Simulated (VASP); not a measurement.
Sb3Se2:

```
Sb Se
1.0
     4.13795    0.00000    0.00000
    -2.06898    3.58357    0.00000
     0.00000    0.00000    9.80492
Sb Se
3 2
Direct
  0.00000 0.00000 0.50000
  0.66667 0.33333 0.91515
  0.33333 0.66667 0.08485
  0.66667 0.33333 0.33325
  0.33333 0.66667 0.66675
```

The cell was generated, and may not be a known phase.

| Item | Value |
| --- | --- |
| Program | VASP 6.6.1 |
| Task | relaxation of cell and atoms |
| Functional | PBE |
| Potentials or basis | VASP PAW PBE potentials, release 64 (Sb, Se) |
| Cutoff | 500 eV |
| k mesh | 12 × 12 × 4 |
| Occupations | gaussian, width 0.1 eV |
| Spin | no spin polarisation |

At the start: pressure -0.3 GPa; volume 29.08 Å³/atom.

**Question.** Where does the relaxation end?

**Answer.** Over 13 steps the energy falls by 3.0 meV/atom and the volume is 28.97 Å³/atom (-0.4 %); space group P-3m1 (No. 164, to 0.1 Å) before and after.

Step by step:
```tsv
step	energy change (eV)	largest force (eV/Å)	pressure (GPa)	volume (Å³)
1	0.0000	0.0740	-0.27	145.39
2	-0.0074	0.0421	0.03	144.36
3	-0.0107	0.0237	0.39	143.14
4	-0.0130	0.1002	-0.17	144.34
5	-0.0131	0.0819	-0.06	144.12
6	-0.0140	0.0465	-0.02	144.14
7	-0.0144	0.0403	0.03	144.16
8	-0.0144	0.0423	0.04	144.17
9	-0.0147	0.0346	0.01	144.42
10	-0.0149	0.0116	-0.12	145.19
11	-0.0149	0.0183	-0.09	144.96
12	-0.0150	0.0185	0.07	144.74
13	-0.0150	0.0080	0.00	144.83
```

Final structure:
```xyz
5
Lattice="4.0747 0.0000 0.0000 -2.0373 3.5288 0.0000 0.0000 0.0000 10.0724" Properties=species:S:1:pos:R:3 pbc="T T T"
Sb    0.0000    0.0000    5.0362
Sb    2.0373    1.1763    9.2218
Sb    0.0000    2.3525    0.8507
Se    2.0373    1.1763    3.3750
Se    0.0000    2.3525    6.6974
```

Caveat: an odd number of electrons without spin polarisation forces a metal; a magnetic or distorted state may lie lower.

Cost: the PBE cell relaxation behind this (5 atoms in its input) took 24 min (wall time) on one MPI rank of virtual AMD Turin. The command was `mpirun -np 1 vasp_std > vasp.out`. The host was shared with other jobs, which can slow a run.
